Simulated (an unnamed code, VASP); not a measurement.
## One calculation of EuSb, two programs

Contents of INCAR:

```
PREC     = Accurate       # precision mode
ENCUT    = 520            # plane-wave cutoff, eV
EDIFF    = 1E-7           # SCF threshold, eV
ISMEAR   = 0              # smearing method
SIGMA    = 0.05           # smearing width, eV
LREAL    = False          # projectors in reciprocal space
LASPH    = True           # aspherical terms in the spheres
NELM     = 150            # most SCF steps
ALGO     = Normal         # electronic algorithm
ISIF     = 2              # what is computed and relaxed
LWAVE    = False          # write WAVECAR
LCHARG   = False          # write CHGCAR
ISPIN    = 2              # spin polarisation
MAGMOM   = 6 -6 0 0       # initial moments
LORBIT   = 11             # projections on sites
LMAXMIX  = 6              # l up to which the mixer works
GGA      = PE             # functional
NBANDS   = 34             # bands
```

The input KPOINTS:

```
Automatic mesh
0
Gamma
  10 10 5
```

POSCAR

```
EuSb
1.0
    3.9368129865      0.0000000000      3.9368129865
    0.0000000000      3.9368129865      3.9368129865
    0.0000000000      0.0000000000      7.8736259730
Eu Sb
2 2
Direct
    0.0000000000      0.0000000000      0.0000000000
    0.0000000000      0.0000000000      0.5000000000
    0.5000000000      0.5000000000      0.7500000000
    0.5000000000      0.5000000000      0.2500000000
```

Input for the unnamed code:

```yaml
crystal:
  lattice:
    - [3.9368129865, 0.0, 3.9368129865]
    - [0.0, 3.9368129865, 3.9368129865]
    - [0.0, 0.0, 7.873625973]
  atoms:
    - { symbol: Eu, position: [0.0, 0.0, 0.0], spin: 6.0 }
    - { symbol: Sb, position: [0.5, 0.5, 0.75] }
    - { symbol: Eu, position: [0.0, 0.0, 0.5], spin: -6.0 }
    - { symbol: Sb, position: [0.5, 0.5, 0.25] }
basis:
  ecutwfc: 420
  ecutrho_ratio: 4
kpoints:
  mp_grid: { grid: [10, 10, 5] }
hamiltonian:
  xc: pbe
scf:
  occupations: { method: gaussian, width: 0.05 }
output:
  forces: true
  stress: true
  eigenvalues: true
  populations: true
magnetization:
  spin_polarized: true
```

Alike in both runs: task single point; functional PBE; k mesh 10 × 10 × 5; occupations gaussian, width 0.05 eV; collinear spin.

|  | VASP | unnamed code |
| --- | --- | --- |
| version | VASP 6.6.1 | unnamed code |
| potentials or method | VASP PAW PBE potentials, release 64 (Eu, Sb) | scalar-relativistic, plane waves, PAW |
| plane-wave cutoff (eV) | 520 | 420 |
| valence electrons in the cell | 44 | 64 |

VASP gave:

```
gap on the k mesh at the Fermi level (eV)                     : none
pressure (GPa)                                                : -0.1
net moment per atom (μB)                                      : 0.00
size of the moment on the site where the two differ most (μB) : 6.54
```

Task: Estimate the unnamed code's values.

Result: gap on the k mesh at the Fermi level (eV): none; pressure (GPa): 0.1; net moment per atom (μB): 0.00; size of the moment on the site where the two differ most (μB): 6.78.

Site moments also hang on the region over which each program counts them. A gap of «none» marks a metal or a gap that the smearing closes. VASP's potentials hold 44 valence electrons a cell and the unnamed code's 64, so a difference there can come from the potentials and not from the codes. The unnamed code's warnings: given moment on shells.

Neither program's run includes spin-orbit coupling.

Time and hardware:

- unnamed code: 15 s of wall time on 2 threads of an Arm Neoverse V1, started by `dft run input.yaml --threads 2 --pin off --max-ram 2662MiB --backend cpu --events-out ev --progress --plain --runs-dir out`.

Each time is that of a single run on a shared host, so it is rough. A time includes anything else that the run computed. The unnamed code was a development build.
